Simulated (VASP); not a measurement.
A run of VASP 6.6.1 is set up as follows.

File INCAR:

```
PREC = Accurate
ENCUT = 500
EDIFF = 1E-6
ISMEAR = 0
SIGMA = 0.01
LREAL = F
LASPH = T
NELM = 120
ALGO = Normal
ISIF = 2
LWAVE = F
LCHARG = F
GGA = PS
NBANDS = 16
GGA_COMPAT = F
```

File KPOINTS:

```
Automatic mesh
0
Gamma
  4 4 4
```

POSCAR

```
GaP
1.0
    0.0213802541      2.7136230264      2.6922427723
    2.7136230264      0.0213802541      2.6922427723
    2.7350032805      2.7350032805      0.0000000000
Ga P
1 1
Direct
    0.0011923096      0.0011923096     -0.0011923096
    0.2488076904      0.2488076904      0.2511923096
```

Potentials or basis: VASP PAW PBE potentials, release 64 (Ga_d, P).

Launch:

```bash
$ cat potpaw_PBE.64/Ga_d/POTCAR potpaw_PBE.64/P/POTCAR > POTCAR
$ mpirun -np 1 vasp_std > vasp.out
```

Estimate the pressure.

1.6 GPa.

Estimate the largest force.

0.009 eV/Å.

What does it give for the band gap on the k mesh?

1.29 eV, indirect (least direct gap 1.85 eV).

Forces on the atoms (eV/Å):
```
Ga   0.000  0.000 -0.009
P    0.000  0.000  0.009
```

Caveat: the k points lie up to 0.51 Å⁻¹ apart; the PAW data sets were made with another functional, which shifts forces and pressure a little. A k mesh can miss the band edges.

Time and hardware: the PBEsol single point behind this (2 atoms in its input) needed 8 s of wall time on one MPI rank of Intel Xeon 6975P-C (Granite Rapids). The host was shared with other jobs.
